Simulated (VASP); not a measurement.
# SiO2 (P4_2/mnm) in VASP: a series of runs, part 2 of 2

VASP 6.6.1. Earlier steps stand in the parts before.

## (4) Relaxation of cell and atoms, RPBE

This run uses another cell than the first one, of 7.75 Å³/atom.

INCAR reads:

```
SYSTEM = SiO2
ALGO = Normal ; EDIFF = 1E-7
EDIFFG = -0.01 ; ENCUT = 600
GGA = RP ; IBRION = 2
ISIF = 3 ; ISMEAR = 0
LASPH = .True. ; LCHARG = .False.
LREAL = .False. ; LWAVE = .False.
NELM = 100 ; NSW = 80
PREC = Accurate ; SIGMA = 0.01
```

KPOINTS reads:

```
k-points
0
Gamma
  6 6 8
  0 0 0
```

POSCAR reads:

```
SiO2
1.0
    4.1773000000      0.0000000000      0.0000000000
    0.0000000000      4.1773000000      0.0000000000
    0.0000000000      0.0000000000      2.6652000000
Si O
2 4
Direct
    0.0000000000      0.0000000000      0.0000000000
    0.5000000000      0.5000000000      0.5000000000
    0.3059000000      0.3059000000      0.0000000000
    0.1941000000      0.8059000000      0.5000000000
    0.6941000000      0.6941000000      0.0000000000
    0.8059000000      0.1941000000      0.5000000000
```

Potentials or basis: VASP PAW PBE potentials, release 64 (Si, O).

Run with:

```console
> cat potpaw_PBE.64/Si/POTCAR potpaw_PBE.64/O/POTCAR > POTCAR
> mpirun -np 1 vasp_std > vasp.out
```

OUTCAR:

```text
SYSTEM = SiO2
   EDIFF = 1E-7
   EDIFFG = -0.01
   ENCUT = 600
   GGA = RP
   IBRION = 2
   ISIF = 3
   ISMEAR = 0
   LASPH = .True.
   LREAL = .False.
   NELM = 100
   NSW = 80
   PREC = Accurate

 ion  position               nearest neighbor table
   1  0.000  0.000  0.000-   4 1.76   6 1.76   4 1.76   6 1.76   5 1.81   3 1.81
   2  0.500  0.500  0.500-   3 1.76   5 1.76   3 1.76   5 1.76   4 1.81   6 1.81
   3  0.306  0.306  0.000-   2 1.76   2 1.76   1 1.81
   4  0.194  0.806  0.500-   1 1.76   1 1.76   2 1.81
   5  0.694  0.694  0.000-   2 1.76   2 1.76   1 1.81
   6  0.806  0.194  0.500-   1 1.76   1 1.76   2 1.81

  LATTYP: Found a simple tetragonal cell.
 ALAT       =     4.1773000000
 C/A-ratio  =     0.6380197735

  Lattice vectors:

 A1 = (   4.1773000000,   0.0000000000,   0.0000000000)
 A2 = (   0.0000000000,   4.1773000000,   0.0000000000)
 A3 = (   0.0000000000,   0.0000000000,   2.6652000000)

Analysis of symmetry for initial positions (statically):
=====================================================================
 Subroutine PRICEL returns:
 Original cell was already a primitive cell.

 Routine SETGRP: Setting up the symmetry group for a
[... 186 lines left out ...]
  --------------------------------------------------------------------------------------
  -------------------------------------------------------------------------------------
  Total        4.4523202      4.4523202      4.9574791     -0.0000000      0.0000000      0.0000000
  in kB      153.3825093    153.3825093    170.7852422     -0.0000000      0.0000000      0.0000000
  external PRESSURE =     159.1834203 kB  Pullay stress =       0.0000000 kB
[... 227 lines left out ...]
--------------------------------------- Ionic step        7  -------------------------------------------

 number of electron      32.0000004 magnetization

 Free energy of the ion-electron system (eV)
  ---------------------------------------------------
  ext. energy  EPLUGINS =         0.00000000
  ---------------------------------------------------
  free energy    TOTEN  =       -43.88608010 eV

  energy without entropy =      -43.88608010  energy(sigma->0) =      -43.88608010

 E-fermi :   7.7102     XC(G=0): -11.7957

 val. band max:        7.6010747129   @ k =   0.0000   0.0000   0.0000
 cond. band min:      12.4433695447   @ k =   0.0000   0.0000   0.0000
 fundamental gap:      4.8422948318
 Fermi energy:         7.7102037521

 k-point     1 :       0.0000    0.0000    0.0000
  band No.  band energies     occupation
      1     -14.4779      2.00000
      2     -11.1409      2.00000
      3     -11.1409      2.00000
      4     -11.0220      2.00000
      5      -2.8469      2.00000
      6       1.4957      2.00000
[... 541 lines left out ...]
     19      17.7537      0.00000
     20      17.7537      0.00000

 [... further k-points ...]

------------------------ aborting loop because EDIFF is reached ----------------------------------------

  FORCE on cell =-STRESS in cart. coord.  units (eV):
  Direction    XX          YY          ZZ          XY          YZ          ZX
  --------------------------------------------------------------------------------------
  -------------------------------------------------------------------------------------
  Total       -0.0480689     -0.0480689     -0.0213168     -0.0000000      0.0000000      0.0000000
  in kB       -1.5675379     -1.5675379     -0.6951463     -0.0000000      0.0000000      0.0000000
  external PRESSURE =      -1.2767407 kB  Pullay stress =       0.0000000 kB
[... 21 lines left out ...]
  FREE ENERGIE OF THE ION-ELECTRON SYSTEM (eV)
  ---------------------------------------------------
  free  energy   TOTEN  =       -43.8860800965 eV

  energy  without entropy=      -43.8860800965  energy(sigma->0) =      -43.88608010

 reached required accuracy - stopping structural energy minimisation
```

OSZICAR:

```text
N       E                     dE             d eps       ncg     rms          rms(c)
DAV:   1     0.185778769149E+03    0.18578E+03   -0.20026E+04  2008   0.174E+03
DAV:   2    -0.406710214978E+02   -0.22645E+03   -0.21746E+03  2712   0.344E+02
DAV:   3    -0.482082692261E+02   -0.75372E+01   -0.75098E+01  2400   0.665E+01
[... 64 lines left out ...]
DAV:   4    -0.438860815923E+02    0.42872E-04   -0.15346E-04  2304   0.101E-01    0.102E-02
DAV:   5    -0.438860804817E+02    0.11106E-05   -0.11174E-05  2300   0.267E-02    0.784E-03
DAV:   6    -0.438860802523E+02    0.22938E-06   -0.64297E-07  2284   0.756E-03    0.319E-03
DAV:   7    -0.438860801164E+02    0.13592E-06   -0.50386E-07  2184   0.539E-03    0.781E-04
DAV:   8    -0.438860800965E+02    0.19907E-07   -0.29747E-08  1164   0.158E-03
   7 F= -.43886080E+02 E0= -.43886080E+02  d E =-.104868E-02
```

CONTCAR:

```text
SiO2
   1.00000000000000
     4.2661440590017330    0.0000000000000000    0.0000000000000000
    -0.0000000000000000    4.2661440590017330    0.0000000000000000
     0.0000000000000000    0.0000000000000000    2.6995164152220807
  Si              O
     2     4
Direct
     1.0000000000000000    1.0000000000000000    0.0000000000000000
     0.5000000000000000    0.5000000000000000    0.5000000000000000
     0.3074778558688944    0.3074778558688944    1.0000000000000000
     0.1925221441311056    0.8074778558688944    0.5000000000000000
     0.6925221441311056    0.6925221441311056    0.0000000000000000
     0.8074778558688944    0.1925221441311056    0.5000000000000000

  0.00000000E+00  0.00000000E+00  0.00000000E+00
  0.00000000E+00  0.00000000E+00  0.00000000E+00
  0.00000000E+00  0.00000000E+00  0.00000000E+00
  0.00000000E+00  0.00000000E+00  0.00000000E+00
  0.00000000E+00  0.00000000E+00  0.00000000E+00
  0.00000000E+00  0.00000000E+00  0.00000000E+00
```

Wall time 2 min (1 thread of AMD EPYC 9R45 (Zen 5), shared host); peak memory 0.17 GiB.

Results:

```
Free energy                           : -43.8861 eV
Relaxed volume                        : 8.19 Å³/atom
Relaxed cell                          : a = 4.266 Å, b = 4.266 Å, c = 2.700 Å, α = 90.00°, β = 90.00°, γ = 90.00°
Space group after relaxing (to 0.1 Å) : P4_2/mnm (No. 136)
Energy gained by relaxing             : 19.8 meV/atom
Ionic steps                           : 7
Pressure after relaxing               : -0.1 GPa
Largest force after relaxing          : 0.009 eV/Å
Band gap on the k mesh                : 4.84 eV
```

Forces in eV/Å, atoms in the order of the input:
```
Si   0.000  0.000  0.000
Si   0.000  0.000  0.000
O    0.006  0.006  0.000
O   -0.006  0.006  0.000
O   -0.006 -0.006  0.000
O    0.006 -0.006  0.000
```

Step by step:
```csv
step,energy change (eV),largest force (eV/Å),pressure (GPa),volume (Å³)
1,0.0000,0.1316,15.92,46.51
2,0.0528,0.6509,-15.43,51.89
3,-0.1102,0.2609,0.07,48.83
4,-0.1102,0.2539,0.35,48.79
5,-0.1175,0.0051,0.20,49.00
6,-0.1176,0.0448,0.19,49.03
7,-0.1187,0.0090,-0.13,49.13
```

Final structure:
```
Si O
1.0
     4.26614    0.00000    0.00000
     0.00000    4.26614    0.00000
     0.00000    0.00000    2.69952
Si O
2 4
Cartesian
  4.2661 4.2661 0.0000
  2.1331 2.1331 1.3498
  1.3117 1.3117 2.6995
  0.8213 3.4448 1.3498
  2.9544 2.9544 0.0000
  3.4448 0.8213 1.3498
```

Caveat: the PAW data sets were made with another functional, which shifts forces and pressure a little. A k mesh can miss the band edges.

## (5) Relaxation of cell and atoms, LDA

This run uses another cell than the first one, of 7.75 Å³/atom.

INCAR reads:

```
ALGO = Normal
EDIFF = 1E-6
EDIFFG = -0.01
ENCUT = 600
GGA = CA
IBRION = 2
ISIF = 3
ISMEAR = 0
LASPH = T
LCHARG = F
LREAL = F
LWAVE = F
NELM = 100
NSW = 80
PREC = Accurate
SIGMA = 0.01
```

KPOINTS reads:

```
k-points
0
Gamma
  6 6 8
```

POSCAR is that of step 4.

Potentials or basis: VASP PAW LDA potentials, release 64 (Si, O).

Run with:

```console
> cat potpaw_LDA.64/Si/POTCAR potpaw_LDA.64/O/POTCAR > POTCAR
> mpirun -np 1 vasp_std > vasp.out
```

Wall time 58 s (1 thread of AMD EPYC 9R45 (Zen 5), shared host); peak memory 0.15 GiB.

It converged, with:

```yaml
Free_energy: -51.9892 eV
Relaxed_volume: 7.67 Å³/atom
Relaxed_cell: a = 4.154 Å, b = 4.154 Å, c = 2.665 Å, α = 90.00°, β = 90.00°, γ = 90.00°
Space_group_after_relaxing_to_0.1_Å: P4_2/mnm (No. 136)
Energy_gained_by_relaxing: 1.0 meV/atom
Ionic_steps: 4
Pressure_after_relaxing: 0.0 GPa
Largest_force_after_relaxing: 0.009 eV/Å
Band_gap_on_the_k_mesh: 5.78 eV
```

Forces in eV/Å, atoms in the order of the input:
```
Si   0.000  0.000  0.000
Si   0.000  0.000  0.000
O    0.006  0.006  0.000
O   -0.006  0.006  0.000
O   -0.006 -0.006  0.000
O    0.006 -0.006  0.000
```

Stress tensor (GPa, compression positive):
```
-0.04  0.00  0.00
 0.00 -0.04  0.00
 0.00  0.00  0.17
```

Step by step:
| step | energy change (eV) | largest force (eV/Å) | pressure (GPa) | volume (Å³) |
| --- | --- | --- | --- | --- |
| 1 | 0.0000 | 0.0031 | -3.01 | 46.51 |
| 2 | 0.0012 | 0.1676 | 3.89 | 45.53 |
| 3 | -0.0047 | 0.0769 | 0.19 | 46.05 |
| 4 | -0.0058 | 0.0090 | 0.03 | 46.00 |

Final structure:
```cif
data_structure
_symmetry_space_group_name_H-M 'P 1'
_symmetry_Int_Tables_number 1
_cell_length_a 4.1545
_cell_length_b 4.1545
_cell_length_c 2.6652
_cell_angle_alpha 90.000
_cell_angle_beta 90.000
_cell_angle_gamma 90.000
_cell_volume 46.00
loop_
_atom_site_label
_atom_site_type_symbol
_atom_site_fract_x
_atom_site_fract_y
_atom_site_fract_z
_atom_site_occupancy
Si1 Si 0.00000 0.00000 0.00000 1
Si2 Si 0.50000 0.50000 0.50000 1
O1 O 0.30535 0.30535 0.00000 1
O2 O 0.19465 0.80535 0.50000 1
O3 O 0.69465 0.69465 0.00000 1
O4 O 0.80535 0.19465 0.50000 1
```

Levels at points of the mesh, in eV from the valence-band top:
| k point | band 12 | band 13 | band 14 | band 15 | band 16 | band 17 | band 18 | band 19 | band 20 |
| --- | --- | --- | --- | --- | --- | --- | --- | --- | --- |
| (0.00, 0.00, 0.00) | -3.24 | -2.56 | -0.91 | -0.91 | 0.00 | 5.78 | 6.41 | 8.33 | 8.33 |
| (0.50, 0.00, 0.00) | -4.02 | -2.76 | -2.76 | -1.09 | -1.09 | 7.72 | 7.72 | 8.89 | 8.89 |
| (0.50, 0.50, 0.00) | -3.38 | -2.79 | -2.79 | -2.35 | -2.35 | 7.38 | 7.38 | 9.92 | 9.92 |
| (0.00, 0.00, 0.50) | -4.77 | -3.25 | -3.25 | -2.76 | -2.76 | 9.05 | 9.05 | 12.48 | 12.48 |
| (0.50, 0.00, 0.50) | -4.14 | -2.35 | -2.35 | -1.83 | -1.83 | 8.69 | 8.69 | 9.87 | 9.87 |
| (0.50, 0.50, 0.50) | -4.59 | -1.79 | -1.79 | -1.61 | -1.61 | 7.15 | 7.15 | 10.88 | 10.88 |

## (6) Relaxation of cell and atoms, PBE+D3(BJ)

This run uses another cell than the first one, of 7.75 Å³/atom.

INCAR reads:

```
SYSTEM = SiO2
  PREC = Accurate
  ENCUT = 600
  EDIFF = 1E-6
  ISMEAR = 0
  SIGMA = 0.01
  LREAL = .FALSE.
  LASPH = .TRUE.
  NELM = 60
  ALGO = Normal
  ISIF = 3
  LWAVE = .FALSE.
  LCHARG = .FALSE.
  GGA = PE
  IVDW = 12
  IBRION = 2
  NSW = 80
  EDIFFG = -0.01
```

KPOINTS reads:

```
Automatic mesh
0
G
  6 6 8
  0 0 0
```

POSCAR is that of step 5.

Potentials or basis: VASP PAW PBE potentials, release 64 (Si, O).

Run with:

```console
> cat potpaw_PBE.64/Si/POTCAR potpaw_PBE.64/O/POTCAR > POTCAR
> mpirun -np 1 vasp_std > vasp.out
```

OUTCAR:

```text
SYSTEM = SiO2
   PREC = Accurate
   ENCUT = 600
   EDIFF = 1E-6
   ISMEAR = 0
   LREAL = .FALSE.
   LASPH = .TRUE.
   NELM = 60
   ISIF = 3
   GGA = PE
   IVDW = 12
   IBRION = 2
   NSW = 80
   EDIFFG = -0.01
 IVDW          = 12

 ion  position               nearest neighbor table
   1  0.000  0.000  0.000-   4 1.76   6 1.76   4 1.76   6 1.76   5 1.81   3 1.81
   2  0.500  0.500  0.500-   3 1.76   5 1.76   3 1.76   5 1.76   4 1.81   6 1.81
   3  0.306  0.306  0.000-   2 1.76   2 1.76   1 1.81
   4  0.194  0.806  0.500-   1 1.76   1 1.76   2 1.81
   5  0.694  0.694  0.000-   2 1.76   2 1.76   1 1.81
   6  0.806  0.194  0.500-   1 1.76   1 1.76   2 1.81

  LATTYP: Found a simple tetragonal cell.
 ALAT       =     4.1773000000
 C/A-ratio  =     0.6380197735

  Lattice vectors:

 A1 = (   4.1773000000,   0.0000000000,   0.0000000000)
 A2 = (   0.0000000000,   4.1773000000,   0.0000000000)
 A3 = (   0.0000000000,   0.0000000000,   2.6652000000)

Analysis of symmetry for initial positions (statically):
=====================================================================
 Subroutine PRICEL returns:
 Original cell was already a primitive cell.

 Routine SETGRP: Setting up the symmetry group for a
 simple tetragonal supercell.

 Subroutine GETGRP returns: Found 16 space group operations
 (whereof  8 operations were pure point group operations)
 out of a pool of 16 trial point group operations.

The static configuration has the point symmetry D_2h.
 The point group associated with its full space group is D_4h.

Analysis of symmetry for dynamics (positions and initial velocities):
=====================================================================
 Subroutine PRICEL returns:
 Original cell was already a primitive cell.

 Routine SETGRP: Setting up the symmetry group for a
 simple tetragonal supercell.

 Subroutine GETGRP returns: Found 16 space group operations
 (whereof  8 operations were pure point group operations)
 out of a pool of 16 trial point group operations.

The dynamic configuration has the point symmetry D_2h.
 The point group associated with its full space group is D_4h.

 Subroutine INISYM returns: Found 16 space group operations
 (whereof  8 operations are pure point group operations),
 and found     1 'primitive' translations

----------------------------------------------------------------------------------------
[... 110 lines left out ...]
   TEBEG  =    0.0;   TEEND  =   0.0 temperature during run
   PSTRESS=    0.0 pullay stress
   NELECT =      32.0000    total number of electrons
   NUPDOWN=      -1.0000    fix difference up-down
   EMIN   =  10.00;   EMAX   =-10.00  energy-range for DOS
   EFERMI =   0.00;   METHOD = LEGACY
   ISMEAR =     0;   SIGMA  =   0.01  broadening in eV -4-tet -1-fermi 0-gaus
   EFERMI_NEDOS =   21; number of points for ismear=-14 and -15
   IALGO  =     38    algorithm
   IMIX   =      4    mixing-type and parameters
     AMIX     =   0.40;   BMIX     =  1.00
     AMIX_MAG =   1.60;   BMIX_MAG =  1.00
  volume/ion in A,a.u.               =       7.75        52.31
  Fermi-wavevector in a.u.,A,eV,Ry     =   1.445277  2.731178 28.420200  2.088826
  Thomas-Fermi vector in A             =   2.563477
   LORBIT       =      0    0 simple, 1 ext, 2 COOP (PROOUT), +10 PAW based schemes
   GGA     = PE    functional components
   LHFCALC =     F    Hartree Fock is set to
   AEXX    =    0.0000 exact exchange contribution
   IVDW    =    12    specifies the selected vdW correction
   LEPSILON=     F    determine dielectric tensor
   LRPA    =     F    only Hartree local field effects (RPA)
 conjugate gradient relaxation of ions
 non-spin polarized calculation
 Gauss-broadening in eV      SIGMA  =   0.01
  energy-cutoff  :      600.00
  volume of cell :       46.51
 maximum number of plane-waves:      1580
 NGX is ok and might be reduce to    36

--------------------------------------- Ionic step        1  -------------------------------------------

 number of electron      32.0000002 magnetization

 Free energy of the ion-electron system (eV)
  ---------------------------------------------------
  ext. energy  EPLUGINS =         0.00000000
  ---------------------------------------------------
  free energy    TOTEN  =       -46.26938857 eV

  energy without entropy =      -46.26938857  energy(sigma->0) =      -46.26938857

------------------------ aborting loop because EDIFF is reached ----------------------------------------

 Edisp (eV)   -1.44424

 E8    (eV) :    -0.4967
[... 211 lines left out ...]
--------------------------------------- Ionic step        6  -------------------------------------------

 number of electron      32.0000002 magnetization

 Free energy of the ion-electron system (eV)
  ---------------------------------------------------
  ext. energy  EPLUGINS =         0.00000000
  ---------------------------------------------------
  free energy    TOTEN  =       -46.31057668 eV

  energy without entropy =      -46.31057668  energy(sigma->0) =      -46.31057668

 E-fermi :   8.0651     XC(G=0): -12.1877

 val. band max:        8.0225539701   @ k =   0.0000   0.0000   0.0000
 cond. band min:      13.3265648162   @ k =   0.0000   0.0000   0.0000
 fundamental gap:      5.3040108461
 Fermi energy:         8.0651475806

 k-point     1 :       0.0000    0.0000    0.0000
  band No.  band energies     occupation
      1     -14.3885      2.00000
      2     -10.8361      2.00000
      3     -10.8361      2.00000
      4     -10.5977      2.00000
      5      -2.7757      2.00000
      6       1.6783      2.00000
[... 541 lines left out ...]
     19      18.4392      0.00000
     20      18.4392      0.00000

 [... further k-points ...]

------------------------ aborting loop because EDIFF is reached ----------------------------------------

 Edisp (eV)   -1.41850

 E8    (eV) :    -0.4878
[... 29 lines left out ...]
  FREE ENERGIE OF THE ION-ELECTRON SYSTEM (eV)
  ---------------------------------------------------
  free  energy   TOTEN  =       -47.7290762294 eV

  energy  without entropy=      -47.7290762294  energy(sigma->0) =      -47.72907623

 reached required accuracy - stopping structural energy minimisation
```

Run time: 90 s. Hardware: 1 thread of AMD EPYC 9R45 (Zen 5), shared host; peak memory 0.19 GiB.

What came out:

- Free energy: -47.7291 eV
- Relaxed volume: 7.89 Å³/atom
- Relaxed cell: a = 4.198 Å, b = 4.198 Å, c = 2.685 Å, α = 90.00°, β = 90.00°, γ = 90.00°
- Space group after relaxing (to 0.1 Å): P4_2/mnm (No. 136)
- Energy gained by relaxing: 2.6 meV/atom
- Ionic steps: 6
- Pressure after relaxing: 0.1 GPa
- Band gap on the k mesh: 5.30 eV
- Dispersion energy per atom: -0.236 eV

Stress tensor (GPa, compression positive):
```
 0.19  0.00  0.00
 0.00  0.19  0.00
 0.00  0.00 -0.06
```

Step by step:
| step | energy change (eV) | largest force (eV/Å) | pressure (GPa) | volume (Å³) |
| --- | --- | --- | --- | --- |
| 1 | 0.0000 | 0.0998 | 5.87 | 46.51 |
| 2 | 0.0135 | 0.2760 | -7.26 | 48.44 |
| 3 | -0.0151 | 0.0680 | 0.07 | 47.31 |
| 4 | -0.0151 | 0.0649 | 0.18 | 47.29 |
| 5 | -0.0154 | 0.0200 | 0.09 | 47.34 |
| 6 | -0.0154 | 0.0006 | 0.11 | 47.33 |

Final structure:
```
CELL_PARAMETERS angstrom
4.19844 0.00000 0.00000
0.00000 4.19844 0.00000
0.00000 0.00000 2.68509
ATOMIC_POSITIONS crystal
Si 0.00000 0.00000 0.00000
Si 0.50000 0.50000 0.50000
O 0.30592 0.30592 0.00000
O 0.19408 0.80592 0.50000
O 0.69408 0.69408 0.00000
O 0.80592 0.19408 0.50000
```

Levels at points of the mesh, in eV from the valence-band top:
```tsv
k point	band 13	band 14	band 15	band 16	band 17	band 18	band 19	band 20
(0.00, 0.00, 0.00)	-2.51	-0.87	-0.87	0.00	5.30	6.61	8.34	8.34
(0.50, 0.00, 0.00)	-2.66	-2.66	-1.05	-1.05	7.51	7.51	8.93	8.93
(0.50, 0.50, 0.00)	-2.64	-2.64	-2.22	-2.22	7.21	7.21	9.89	9.89
(0.00, 0.00, 0.50)	-3.00	-3.00	-2.62	-2.62	8.88	8.88	12.48	12.48
(0.50, 0.00, 0.50)	-2.24	-2.24	-1.72	-1.72	8.61	8.61	9.70	9.70
(0.50, 0.50, 0.50)	-1.73	-1.73	-1.52	-1.52	6.98	6.98	10.92	10.92
```

A k mesh can miss the band edges. Expect the measured gap to be larger: semilocal functionals such as PBE lack the derivative discontinuity.

## (7) The runs side by side

```csv
task,level,potentials or basis,cell,cutoff (eV),gap on the mesh (eV),pressure (GPa),relaxed volume (Å³/atom),largest force (eV/Å)
single point,RPBE,"VASP PAW PBE potentials, release 64 (Si, O)","a = 4.274, b = 4.274, c = 2.700 Å, 6 atoms, atomic positions A",520,4.80,-0.6,-,0.01
single point,r2SCAN+D4,"VASP PAW PBE potentials, release 64 (Si, O)","a = 4.175, b = 4.175, c = 2.665 Å, 6 atoms, atomic positions B",520,6.61,0.4,-,0.03
relaxation of cell and atoms,RPBE,"VASP PAW PBE potentials, release 64 (Si, O)","relaxed from a = 4.177, b = 4.177, c = 2.665 Å, 6 atoms, atomic positions B",600,4.84,-0.1,8.19,0.01
relaxation of cell and atoms,LDA,"VASP PAW LDA potentials, release 64 (Si, O)","relaxed from a = 4.177, b = 4.177, c = 2.665 Å, 6 atoms, atomic positions B",600,5.78,0.0,7.67,0.01
relaxation of cell and atoms,PBE+D3(BJ),"VASP PAW PBE potentials, release 64 (Si, O)","relaxed from a = 4.177, b = 4.177, c = 2.665 Å, 6 atoms, atomic positions B",600,5.30,0.1,7.89,-
```

Alike in all rows: no spin polarisation; k mesh 6 × 6 × 8; smearing gaussian 0.01 eV.

Caveats: the PAW data sets were made with another functional, which shifts forces and pressure a little (at least some runs).

Absolute energies hang on the potentials; compare differences alone.
